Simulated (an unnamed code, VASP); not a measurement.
# BaSn in VASP and in the unnamed code

The input INCAR:

```
SYSTEM = BaSn
PREC = Accurate
ENCUT = 520
EDIFF = 1E-6
ISMEAR = -1
SIGMA = 0.03
LREAL = .False.
LASPH = .True.
NELM = 100
ALGO = Normal
ISIF = 2
LWAVE = .False.
LCHARG = .False.
NBANDS = 32
```

Contents of KPOINTS:

```
regular mesh
0
Gamma
  8 8 9
  0 0 0
```

The input POSCAR:

```
BaSn
1.0
    2.6830657089     -6.3629077401      0.0000000000
    2.6830657089      6.3629077401      0.0000000000
    0.0000000000      0.0000000000      4.7151392200
Ba Sn
2 2
Direct
    0.1355751400      0.8644248600      0.7500000000
    0.8644248600      0.1355751400      0.2500000000
    0.4279408700      0.5720591300      0.7500000000
    0.5720591300      0.4279408700      0.2500000000
```

Input for the unnamed code:

```yaml
crystal:
  lattice:
    - [2.6830657089, -6.3629077401, 0.0]
    - [2.6830657089, 6.3629077401, 0.0]
    - [0.0, 0.0, 4.71513922]
  atoms:
    - { symbol: Ba, position: [0.13557514, 0.86442486, 0.75] }
    - { symbol: Ba, position: [0.86442486, 0.13557514, 0.25] }
    - { symbol: Sn, position: [0.42794087, 0.57205913, 0.75] }
    - { symbol: Sn, position: [0.57205913, 0.42794087, 0.25] }
kpoints:
  mp_grid: { grid: [8, 8, 9] }
  band_path:
    path:
      - [0.0, 0.0, 0.0]
      - [-0.5, 0.5, 0.0]
      - [-0.294452007, 0.705547993, 0.0]
      - [0.294452007, 0.294452007, 0.0]
      - [0.0, 0.0, 0.0]
      - [0.0, 0.0, 0.5]
      - [0.294452007, 0.294452007, 0.5]
      - [-0.294452007, 0.705547993, 0.5]
      - [-0.5, 0.5, 0.5]
    npoints: 8
scf:
  occupations: { method: fermi_dirac, width: 0.03 }
hamiltonian:
  xc: lda
  pseudopotentials: { kind: all_electron, lapw: { basis_error: 0.001 } }
output:
  forces: true
  stress: true
  eigenvalues: true
  populations: true
  dos: { projected: true, de: 0.2, e_range: [-14, 8] }
```

Alike in both runs: task single point; functional LDA; k mesh 8 × 8 × 9; occupations fermi-dirac, width 0.03 eV; no spin polarisation.

|  | VASP | unnamed code |
| --- | --- | --- |
| version | VASP 6.6.1 | unnamed code |
| potentials or method | VASP PAW LDA potentials, release 64 (Ba_sv, Sn_d), cutoff 520 eV | all-electron LAPW, scalar-relativistic |

The unnamed code gave:

- pressure (GPa): -2.7
- traceless stress, the component that is largest in VASP (GPa): 0.13
- rms of the force components (eV/Å): 0.043

What did VASP give for the same quantities?

Pressure (GPa): -2.4; traceless stress, the component that is largest in VASP (GPa): 0.15; rms of the force components (eV/Å): 0.033.

LDA's correlation is that of Perdew and Zunger in VASP and of Perdew and Wang (1992) in the unnamed code. Atom by atom the forces differ by 0.012 eV/Å (rms over components). The unnamed code ran all-electron here, and VASP with PAW potentials.

Neither program's run includes spin-orbit coupling.
